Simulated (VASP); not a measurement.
A run of VASP 6.6.1 is set up as follows.

POSCAR

```
Ba2Cr2S3
1.0
    4.2510600000      0.0006250000     -0.0024670000
    0.0007030000      4.7931790000     -0.0019050000
   -0.0054680000     -0.0037530000      9.4061030000
Ba Cr S
2 2 3
Direct
    0.2346570000      0.7406630000      0.3170890000
    0.7330500000      0.2182850000      0.6693170000
    0.7608710000      0.2521030000      0.0883680000
    0.2479910000      0.7359030000      0.8713020000
    0.8002640000      0.7800530000      0.0610630000
    0.7165390000      0.2524140000      0.3456360000
    0.2599740000      0.6895720000      0.6725350000
```

Contents of INCAR.step1:

```
PREC = Accurate ; ENCUT = 520
ISMEAR = -1 ; SIGMA = 0.1
LREAL = F ; LASPH = T
NELM = 150 ; ISPIN = 2
MAGMOM = 0 0 3 3 0 0 0 ; LMAXMIX = 4
NELECT = 61.0 ; NBANDS = 44
GGA = PE ; ALGO = Normal
EDIFF = 1E-4 ; LWAVE = T
LCHARG = F
```

File INCAR.step2:

```
PREC = Accurate ; ENCUT = 520
EDIFF = 1E-6 ; ISMEAR = -1
SIGMA = 0.1 ; LREAL = F
LASPH = T ; NELM = 150
ALGO = Normal ; ISIF = 2
LWAVE = F ; LCHARG = T
ISPIN = 2 ; MAGMOM = 0 0 3 3 0 0 0
LORBIT = 11 ; LMAXMIX = 4
METAGGA = R2SCAN ; LMIXTAU = T
LELF = T ; LVHAR = T
NELECT = 61.0 ; NBANDS = 44
ISTART = 1
```

Contents of KPOINTS:

```
Automatic mesh
0
Gamma
  4 4 2
  0 0.5 0
```

Potentials or basis: VASP PAW PBE potentials, release 64 (Ba_sv, Cr_pv, S).

Launch:

```bash
$ cat potpaw_PBE.64/Ba_sv/POTCAR potpaw_PBE.64/Cr_pv/POTCAR potpaw_PBE.64/S/POTCAR > POTCAR
$ cp INCAR.step1 INCAR
$ mpirun -np 1 vasp_std > vasp.out
$ cp INCAR.step2 INCAR
$ mpirun -np 1 vasp_std > vasp.out
```

Task: Estimate the net moment.

Result: 8.98 μB per cell.

Task: Predict the largest force.

Result: 9.897 eV/Å.

Task: Estimate the site moments.

Result: Ba +0.03, +0.08; Cr +3.85, +3.77; S -0.07, -0.03 (each value once) μB.

Forces in eV/Å, atoms in the order of the input:
```
Ba   0.226  0.129  0.480
Ba   0.345 -0.299 -0.268
Cr  -0.120  0.987  0.777
Cr  -0.288  1.009  9.842
S   -0.233 -1.186 -1.957
S    0.171 -0.112 -0.234
S   -0.101 -0.528 -8.640
```

Caveat: the cell carries a net charge on a neutralising background, which shifts energy and pressure; the PAW data sets were made with another functional, which shifts forces and pressure a little; the run started ferromagnetic, and an antiferromagnetic order may lie lower in energy.

The r2SCAN single point behind this (7 atoms in its input) took 7.4 min of wall time on one MPI rank of Intel Xeon 6975P-C (Granite Rapids). The host was shared, so the time is rough.
